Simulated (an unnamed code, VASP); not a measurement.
TaVN2: VASP beside the unnamed code

```
Ta V N
1.0
     3.10968    0.00000    0.00000
     0.00000    3.10968    0.00000
     0.00000    0.00000    4.38032
Ta V N
1 1 2
Direct
  0.00000 0.00000 0.00000
  0.50000 0.50000 0.50000
  0.50000 0.50000 0.00000
  0.00000 0.00000 0.50000
```

Change from the starting cell: volume scaled by 1.06.

Alike in both runs: task single point; functional PBEsol; k mesh 9 × 9 × 6; occupations fermi-dirac, width 0.05 eV; collinear spin.

```csv
,VASP,unnamed code
version,VASP 6.6.1,unnamed code
potentials or method,"VASP PAW PBE potentials, release 64 (Ta_pv, V_sv, N), cutoff 520 eV","all-electron LAPW, scalar-relativistic"
```

```tsv
	VASP	unnamed code	unnamed code less VASP
gap on the k mesh at the Fermi level (eV)	none	none	-
pressure (GPa)	-24.4	-24.9	-0.49
traceless stress, the component that is largest in VASP (GPa)	-0.39	-0.39	-0.008
net moment per atom (μB)	0.31	0.31	+0.001
size of the moment on the site where the two differ most (μB)	0.06	0.05	-0.007
```

VASP's potentials were made for PBE, not for PBEsol. Site moments also hang on the region over which each program counts them. A gap of «none» marks a metal or a gap that the smearing closes. The unnamed code ran all-electron here, and VASP with PAW potentials.

Neither program's run includes spin-orbit coupling.

Run times:

|  | VASP | unnamed code |
| --- | --- | --- |
| wall time | not given | 41 s |
| run on | 1 core | 4 threads |
| processor | Intel Xeon Platinum 8488C (Sapphire Rapids) | Intel Xeon Platinum 8488C (Sapphire Rapids) |
| launch command | `mpirun -np 1 vasp_std > vasp.out` | `dft run input.yaml --threads 4 --pin off --max-ram 12288MiB --backend cpu --events-out ev --progress --plain --runs-dir out` |

Each run was timed once on a shared host, so it is rough. A run may also have computed things that aren't shown. The unnamed code was a development build. These times show the scale of the cost.
